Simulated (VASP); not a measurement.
# Zr (P6_3/mmc) in VASP: relaxation of volume and atoms at fixed shape with r2SCAN

Aim: the relaxation of volume and atoms at fixed shape of Zr with r2SCAN.

Everything below comes from runs of VASP 6.6.1. Logs are shortened: lines on timing, memory, paths and dates and some standing lists are left out, and cuts for length are marked.

**1. The cell of the first run**

It takes space group P6_3/mmc (No. 194, hexagonal). The conventional cell has a = 3.232 Å, b = 3.232 Å, c = 5.147 Å, α = 90.00°, β = 90.00°, γ = 120.00°. Zr (site symmetry -6m2) has 12 Zr at 3.18 to 3.23 Å within 4.2 Å.

**2. Relaxation of volume and atoms at fixed shape, r2SCAN**

POSCAR reads:

```
Zr
1.0
    3.2320000000      0.0000000000      0.0000000000
   -1.6160000000      2.7989940000      0.0000000000
    0.0000000000      0.0000000000      5.1470000000
Zr
2
Direct
    0.3333333333      0.6666666667      0.2500000000
    0.6666666667      0.3333333333      0.7500000000
```

INCAR.step1 reads:

```
SYSTEM = Zr
PREC = Accurate ; ENCUT = 600
ISMEAR = -1 ; SIGMA = 0.1
LREAL = .False. ; LASPH = .True.
NELM = 80 ; GGA = PE
ALGO = Normal ; EDIFF = 1E-4
LWAVE = .True. ; LCHARG = .False.
```

INCAR.step2 reads:

```
SYSTEM = Zr
PREC = Accurate ; ENCUT = 600
EDIFF = 1E-6 ; ISMEAR = -1
SIGMA = 0.1 ; LREAL = .False.
LASPH = .True. ; NELM = 80
ALGO = Normal ; ISIF = 8
LWAVE = .False. ; LCHARG = .False.
METAGGA = R2SCAN ; LMIXTAU = .True.
IBRION = 2 ; NSW = 60
EDIFFG = -0.02 ; ISTART = 1
```

KPOINTS reads:

```
Automatic mesh
0
Gamma
  15 15 8
  0 0 0
```

Potentials or basis: VASP PAW PBE potentials, release 64 (Zr_sv).

Run with:

```bash
$ cat potpaw_PBE.64/Zr_sv/POTCAR > POTCAR
$ cp INCAR.step1 INCAR
$ mpirun -np 1 vasp_std > vasp.out
$ cp INCAR.step2 INCAR
$ mpirun -np 1 vasp_std > vasp.out
```

OUTCAR:

```text
SYSTEM = Zr
   PREC = Accurate
   ENCUT = 600
   EDIFF = 1E-6
   ISMEAR = -1
   LREAL = .False.
   LASPH = .True.
   NELM = 80
   ISIF = 8
   METAGGA = R2SCAN
   IBRION = 2
   NSW = 60
   EDIFFG = -0.02
   ISTART = 1

 ion  position               nearest neighbor table
   1  0.333  0.667  0.250-   2 3.18   2 3.18   2 3.18   2 3.18   2 3.18   2 3.18
   2  0.667  0.333  0.750-   1 3.18   1 3.18   1 3.18   1 3.18   1 3.18   1 3.18

  LATTYP: Found a hexagonal cell.
 ALAT       =     3.2320000000
 C/A-ratio  =     1.5925123762

  Lattice vectors:

 A1 = (   3.2320000000,   0.0000000000,   0.0000000000)
 A2 = (  -1.6160000000,   2.7989940000,   0.0000000000)
 A3 = (   0.0000000000,   0.0000000000,   5.1470000000)

Analysis of symmetry for initial positions (statically):
=====================================================================
 Subroutine PRICEL returns:
 Original cell was already a primitive cell.

 Routine SETGRP: Setting up the symmetry group for a
 hexagonal supercell.

 Subroutine GETGRP returns: Found 24 space group operations
 (whereof 12 operations were pure point group operations)
 out of a pool of 24 trial point group operations.

The static configuration has the point symmetry D_3d.
 The point group associated with its full space group is D_6h.

Analysis of symmetry for dynamics (positions and initial velocities):
=====================================================================
 Subroutine PRICEL returns:
 Original cell was already a primitive cell.

 Routine SETGRP: Setting up the symmetry group for a
 hexagonal supercell.

 Subroutine GETGRP returns: Found 24 space group operations
 (whereof 12 operations were pure point group operations)
 out of a pool of 24 trial point group operations.

The dynamic configuration has the point symmetry D_3d.
 The point group associated with its full space group is D_6h.

 Subroutine INISYM returns: Found 24 space group operations
 (whereof 12 operations are pure point group operations),
 and found     1 'primitive' translations

----------------------------------------------------------------------------------------

                                     Primitive cell

  volume of cell :      46.5616

  direct lattice vectors                    reciprocal lattice vectors
     3.232000000  0.000000000  0.000000000     0.309405941  0.178635610  0.000000000
    -1.616000000  2.798994000  0.000000000     0.000000000  0.357271220  0.000000000
     0.000000000  0.000000000  5.147000000     0.000000000  0.000000000  0.194287935

  length of vectors
     3.232000000  3.231999909  5.147000000     0.357271210  0.357271220  0.194287935

  position of ions in fractional coordinates (direct lattice)
     0.333333333  0.666666667  0.250000000
     0.666666667  0.333333333  0.750000000

  ion indices of the primitive-cell ions
   primitive index   ion index
                 1           1
                 2           2

----------------------------------------------------------------------------------------

 KPOINTS: Automatic mesh

Automatic generation of k-mesh.
 Grid dimensions read from file:
 generate k-points for:   15   15    8

 Generating k-lattice:

  Cartesian coordinates                     Fractional coordinates (reciprocal lattice)
     0.020627063  0.011909041  0.000000000     0.066666667  0.000000000  0.000000000
     0.000000000  0.023818081  0.000000000     0.000000000  0.066666667  0.000000000
     0.000000000  0.000000000  0.024285992     0.000000000  0.000000000  0.125000000

  Length of vectors
     0.023818081  0.023818081  0.024285992

  Shift w.r.t. Gamma in fractional coordinates (k-lattice)
     0.000000000  0.000000000  0.000000000

 Subroutine IBZKPT returns following result:
 ===========================================

 Found    135 irreducible k-points:

 Following reciprocal coordinates:
            Coordinates               Weight
  0.000000  0.000000  0.000000      1.000000
  0.066667 -0.000000  0.000000      6.000000
  0.133333 -0.000000  0.000000      6.000000
  0.200000  0.000000  0.000000      6.000000
  0.266667 -0.000000  0.000000      6.000000
  0.333333 -0.000000  0.000000      6.000000
[... 16 lines left out ...]
  0.333333  0.200000  0.000000     12.000000
  0.400000  0.200000  0.000000      6.000000
 [... further k-points ...]
   k-points           NKPTS =    135   k-points in BZ     NKDIM =    135   number of bands    NBANDS=     16
   number of dos      NEDOS =    301   number of ions     NIONS =      2
   total plane-waves  NPLWV =  32928
   dimension x,y,z NGX =    28 NGY =   28 NGZ =   42
   dimension x,y,z NGXF=    56 NGYF=   56 NGZF=   84
   ions per type =               2
   NGX,Y,Z   is equivalent  to a cutoff of  14.40, 14.40, 13.57 a.u.
   NGXF,Y,Z  is equivalent  to a cutoff of  28.80, 28.80, 27.13 a.u.
 SYSTEM =  Zr
   PREC   = accura    normal or accurate (medium, high low for compatibility)
   ISTART =      1    job   : 0-new  1-cont  2-samecut
   ICHARG =      0    charge: 1-file 2-atom 10-const
   ISPIN  =      1    spin polarized calculation?
   LNONCOLLINEAR =      F non collinear calculations
   LSORBIT =      F    spin-orbit coupling
   LASPH  =      T    aspherical Exc in radial PAW
   ENCUT  =  600.0 eV  44.10 Ry    6.64 a.u.   6.46  6.46 10.28*2*pi/ulx,y,z
   NELM   =     80;   NELMIN=  2; NELMDL=  0     # of ELM steps
   EDIFF  = 0.1E-05   stopping-criterion for ELM
   LREAL  =      F    real-space projection
   EDIFFG = -.2E-01   stopping-criterion for IOM
   NSW    =     60    number of steps for IOM
   IBRION =      2    ionic relax: 0-MD 1-quasi-New 2-CG
   NFREE  =      1    steps in history (QN), initial steepest desc. (CG)
   ISIF   =      8    stress and relaxation
   ISYM   =      2    0-nonsym 1-usesym 2-fastsym
   POTIM  = 0.5000    time-step for ionic-motion
   TEBEG  =    0.0;   TEEND  =   0.0 temperature during run
   PSTRESS=    0.0 pullay stress
   NELECT =      24.0000    total number of electrons
   NUPDOWN=      -1.0000    fix difference up-down
   EMIN   =  10.00;   EMAX   =-10.00  energy-range for DOS
   EFERMI =   0.00;   METHOD = LEGACY
   ISMEAR =    -1;   SIGMA  =   0.10  broadening in eV -4-tet -1-fermi 0-gaus
   EFERMI_NEDOS =   21; number of points for ismear=-14 and -15
   IALGO  =     38    algorithm
   IMIX   =      4    mixing-type and parameters
     AMIX     =   0.40;   BMIX     =  1.00
     AMIX_MAG =   1.60;   BMIX_MAG =  1.00
  volume/ion in A,a.u.               =      23.28       157.11
  Fermi-wavevector in a.u.,A,eV,Ry     =   1.312611  2.480475 23.442130  1.722948
  Thomas-Fermi vector in A             =   2.442991
   LORBIT       =      0    0 simple, 1 ext, 2 COOP (PROOUT), +10 PAW based schemes
   METAGGA = R2SCAN    functional components
   LHFCALC =     F    Hartree Fock is set to
   AEXX    =    0.0000 exact exchange contribution
   IVDW    =     0    specifies the selected vdW correction
   LEPSILON=     F    determine dielectric tensor
   LRPA    =     F    only Hartree local field effects (RPA)
 conjugate gradient relaxation of ions
 non-spin polarized calculation
  energy-cutoff  :      600.00
  volume of cell :       46.56
 maximum number of plane-waves:      1582
 NGX is ok and might be reduce to    28

--------------------------------------- Ionic step        1  -------------------------------------------

 number of electron      24.0000000 magnetization

 Free energy of the ion-electron system (eV)
  ---------------------------------------------------
  ext. energy  EPLUGINS =         0.00000000
  ---------------------------------------------------
  free energy    TOTEN  =       -45.52499656 eV

  energy without entropy =      -45.46622441  energy(sigma->0) =      -45.49561049

------------------------ aborting loop because EDIFF is reached ----------------------------------------

  FORCE on cell =-STRESS in cart. coord.  units (eV):
  Direction    XX          YY          ZZ          XY          YZ          ZX
  --------------------------------------------------------------------------------------
  -------------------------------------------------------------------------------------
  Total        0.2878230      0.2878230      0.2425848      0.0000000      0.0000000      0.0000000
  in kB        9.9039550      9.9039543      8.3473131      0.0000000      0.0000000      0.0000000
  external PRESSURE =       9.3850741 kB  Pullay stress =       0.0000000 kB
[... 57 lines left out ...]
  energy  without entropy=      -45.4652399570  energy(sigma->0) =      -45.49509982

--------------------------------------- Ionic step        3  -------------------------------------------

 number of electron      24.0000000 magnetization

 Free energy of the ion-electron system (eV)
  ---------------------------------------------------
  ext. energy  EPLUGINS =         0.00000000
  ---------------------------------------------------
  free energy    TOTEN  =       -45.52632656 eV

  energy without entropy =      -45.46709015  energy(sigma->0) =      -45.49670835

 E-fermi :   8.9145     XC(G=0): -11.9014

 val. band max:        8.9059919741   @ k =   0.0000   0.0000   0.3750
 cond. band min:       8.9324445862   @ k =   0.2667   0.2000   0.5000
 fundamental gap:      0.0264526121
 Fermi energy:         8.9144504495

 k-point     1 :       0.0000    0.0000    0.0000
  band No.  band energies     occupation
      1     -41.6398      2.00000
      2     -41.4795      2.00000
      3     -19.4810      2.00000
      4     -18.5902      2.00000
      5     -18.5902      2.00000
      6     -18.4536      2.00000
[... 8 lines left out ...]
     15      10.6450      0.00000
     16      10.6450      0.00000
[... 420 lines left out ...]
  band No.  band energies     occupation
      1     -41.4819      2.00000
      2     -41.4494      2.00000
      3     -19.2268      2.00000
      4     -19.0576      2.00000
      5     -18.9668      2.00000
      6     -18.9332      2.00000
[... 8 lines left out ...]
     15      10.6900      0.00000
     16      13.3393      0.00000

 [... further k-points ...]

------------------------ aborting loop because EDIFF is reached ----------------------------------------

  FORCE on cell =-STRESS in cart. coord.  units (eV):
  Direction    XX          YY          ZZ          XY          YZ          ZX
  --------------------------------------------------------------------------------------
  -------------------------------------------------------------------------------------
  Total        0.0177912      0.0177912     -0.0416753      0.0000000     -0.0000000      0.0000000
  in kB        0.6062240      0.6062239     -1.4200625      0.0000000     -0.0000000      0.0000000
  external PRESSURE =      -0.0692048 kB  Pullay stress =       0.0000000 kB
[... 17 lines left out ...]
  FREE ENERGIE OF THE ION-ELECTRON SYSTEM (eV)
  ---------------------------------------------------
  free  energy   TOTEN  =       -45.5263265578 eV

  energy  without entropy=      -45.4670901513  energy(sigma->0) =      -45.49670835

 reached required accuracy - stopping structural energy minimisation
```

It took 43 min on 1 thread of Intel Xeon 8259CL, shared host; peak memory 0.27 GiB.

What came out:

```
Free energy                           : -45.5263 eV
Relaxed volume                        : 23.51 Å³/atom
Relaxed cell                          : a = 3.243 Å, b = 3.243 Å, c = 5.164 Å, α = 90.00°, β = 90.00°, γ = 120.00°
Space group after relaxing (to 0.1 Å) : P6_3/mmc (No. 194)
Energy gained by relaxing             : 0.7 meV/atom
Ionic steps                           : 3
Pressure after relaxing               : 0.0 GPa
Band gap on the k mesh                : zero (bands 12 and 13 overlap by 1.28 eV)
```

Stress tensor (GPa, compression positive):
```
 0.06  0.00  0.00
 0.00  0.06  0.00
 0.00  0.00 -0.14
```

The path:
```csv
step,energy change (eV),largest force (eV/Å),pressure (GPa),volume (Å³)
1,0.0000,0.0000,0.94,46.56
2,0.0000,0.0000,-0.93,47.49
3,-0.0013,0.0000,-0.01,47.02
```

Final structure:
```cif
data_structure
_symmetry_space_group_name_H-M 'P 1'
_symmetry_Int_Tables_number 1
_cell_length_a 3.2426
_cell_length_b 3.2426
_cell_length_c 5.1638
_cell_angle_alpha 90.000
_cell_angle_beta 90.000
_cell_angle_gamma 120.000
_cell_volume 47.02
loop_
_atom_site_label
_atom_site_type_symbol
_atom_site_fract_x
_atom_site_fract_y
_atom_site_fract_z
_atom_site_occupancy
Zr1 Zr 0.33333 0.66667 0.25000 1
Zr2 Zr 0.66667 0.33333 0.75000 1
```

Caveat: the PAW data sets were made with another functional, which shifts forces and pressure a little. Zero-point motion and thermal expansion aren't in these numbers.

The gap in the log of VASP goes by the Fermi energy; the results here count the filled bands.